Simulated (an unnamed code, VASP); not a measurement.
**SnBi2O5 in VASP and in the unnamed code**

```
Sn Bi O
1.0
    -1.89627    1.89627    8.53933
     1.89627   -1.89627    8.53933
     1.89627    1.89627   -8.53933
Sn Bi O
1 2 5
Direct
  0.00000 0.00000 0.00000
  0.34328 0.34328 0.00000
  0.65672 0.65672 0.00000
  0.25000 0.75000 0.50000
  0.91061 0.41061 0.50000
  0.43785 0.93785 0.50000
  0.58939 0.08939 0.50000
  0.06215 0.56215 0.50000
```

Alike in both runs: functional PBE; k mesh 4 × 4 × 4; occupations gaussian, width 0.15 eV; no spin polarisation.

The unnamed code relaxed the structure, and its values are those at the end. VASP's run is a single point on that final structure, the one shown.

|  | VASP | unnamed code |
| --- | --- | --- |
| version | VASP 6.6.1 | unnamed code |
| potentials or method | VASP PAW PBE potentials, release 64 (Sn_d, Bi_d, O) | scalar-relativistic, plane waves, PAW |
| plane-wave cutoff (eV) | 520 | 420 |
| valence electrons in the cell | 74 | 74 |

|  | VASP | unnamed code | unnamed code less VASP |
| --- | --- | --- | --- |
| gap on the k mesh at the Fermi level (eV) | 0.76 | 0.76 | -0.003 |
| least direct gap on the mesh (eV) | 1.12 | 1.12 | -0.005 |
| pressure (GPa) | 0.0 | -0.2 | -0.16 |
| rms of the force components (eV/Å) | 0.008 | 0.007 | -0.0008 |

The functional is the same, so the differences come from potentials, cutoffs and numerics.

The k mesh is coarse, so the values compare programs but aren't converged. Spin-orbit coupling is off throughout.

How long it took:

- unnamed code: 27 s of wall time on 1 thread of an Intel Xeon 6975P-C (Granite Rapids), started by `dft run input.yaml --threads 1 --pin off --max-ram 2560MiB --backend cpu --events-out ev --progress --plain --runs-dir out`.

Each time is that of a single run on a shared host, so it is rough. The unnamed code's time covers its whole relaxation, of 7 steps. The unnamed code was a development build.
